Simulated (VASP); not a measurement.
Input of a VASP 6.6.1 run:

The input INCAR:

```
SYSTEM = Sn
ALGO     = Normal         ! electronic algorithm
EDIFF    = 1E-7           ! SCF threshold, eV
ENCUT    = 520            ! plane-wave cutoff, eV
GGA      = PE             ! functional
ISIF     = 2              ! what is computed and relaxed
ISMEAR   = 0              ! smearing method
LASPH    = .True.         ! aspherical terms in the spheres
LCHARG   = .True.         ! write CHGCAR
LELF     = .True.         ! ELF
LREAL    = .False.        ! projectors in reciprocal space
LVHAR    = .True.       
LWAVE    = .False.        ! write WAVECAR
NBANDS   = 21             ! bands
NELM     = 80             ! most SCF steps
PREC     = Accurate       ! precision mode
SIGMA    = 0.1            ! smearing width, eV
```

The input KPOINTS:

```
k-points
0
Gamma
  8 8 8
  0 0 0
```

Contents of POSCAR:

```
Sn
1.0
   -2.8024334776      2.8024334776      1.5474817147
    2.8024334776     -2.8024334776      1.5474817147
    2.8024334776      2.8024334776     -1.5474817147
Sn
2
Direct
    0.0000000000      0.0000000000      0.0000000000
    0.7500000000      0.2500000000      0.5000000000
```

Potentials or basis: VASP PAW PBE potentials, release 64 (Sn_d).

The run is started by

```console
$ cat potpaw_PBE.64/Sn_d/POTCAR > POTCAR
$ mpirun -np 1 vasp_std > vasp.out
```

Task: What does it give for the band gap on the k mesh?

Result: Zero (bands 14 and 15 overlap by 4.29 eV).

Task: Estimate the pressure.

Result: 10.8 GPa.

Stress tensor (GPa, compression positive):
```
10.78  0.00  0.00
 0.00 10.78  0.00
 0.00  0.00 10.88
```

Caveat: the cell stands under pressure; spin-orbit coupling is left out, which moves the levels of the heavy elements.

The PBE single point behind this (2 atoms in its input) took 67 s of wall time on one MPI rank of Intel Xeon 8259CL. The host was shared, so the time is rough.
